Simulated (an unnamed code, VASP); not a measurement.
# PbS in VASP and in the unnamed code

```xyz
4
Lattice="2.9547 -2.9689 0.2886 2.9547 2.9689 0.2886 -0.5836 0.0000 5.9262" Properties=species:S:1:pos:R:3 pbc="T T T"
Pb    3.9942    0.0000    4.8775
Pb    1.3315    0.0000    1.6258
S     1.0401    0.0000    4.5891
S     4.2857    0.0000    1.9142
```

Alike in both runs: task single point; functional HSE06; k mesh 4 × 4 × 2; no spin polarisation.

```csv
,VASP,unnamed code
version,VASP 6.6.1,unnamed code
potentials or method,"VASP PAW PBE potentials, release 64 (Pb_d, S)","plane waves, PAW"
plane-wave cutoff (eV),520,420
occupations,"gaussian, width 0.01 eV",fixed
valence electrons in the cell,40,40
```

|  | VASP | unnamed code | unnamed code less VASP |
| --- | --- | --- | --- |
| gap on the k mesh at the Fermi level (eV) | 0.84 | 0.83 | -0.008 |
| pressure (GPa) | 1.7 | 1.9 | +0.12 |
| traceless stress, the component that is largest in VASP (GPa) | 3.24 | 3.28 | +0.040 |

The unnamed code's warnings: stress exchange threshold loose, stress scf threshold loose.

The k mesh is coarse, so the values compare programs but aren't converged. Spin-orbit coupling is off throughout.

How long it took:

|  | VASP | unnamed code |
| --- | --- | --- |
| wall time | not given | 30 s |
| run on | 1 core | 4 threads |
| processor | virtual AMD Turin | Arm Neoverse N1 |
| launch command | `mpirun -np 1 vasp_std > vasp.out` | `dft run input.yaml --threads 4 --pin off --max-ram 3686MiB --backend cpu --events-out ev --progress --plain --runs-dir out` |

Each time is that of a single run on a host shared with other jobs, which can slow it. A run may also have computed things that aren't shown. The unnamed code was a development build. These times show the scale of the cost.
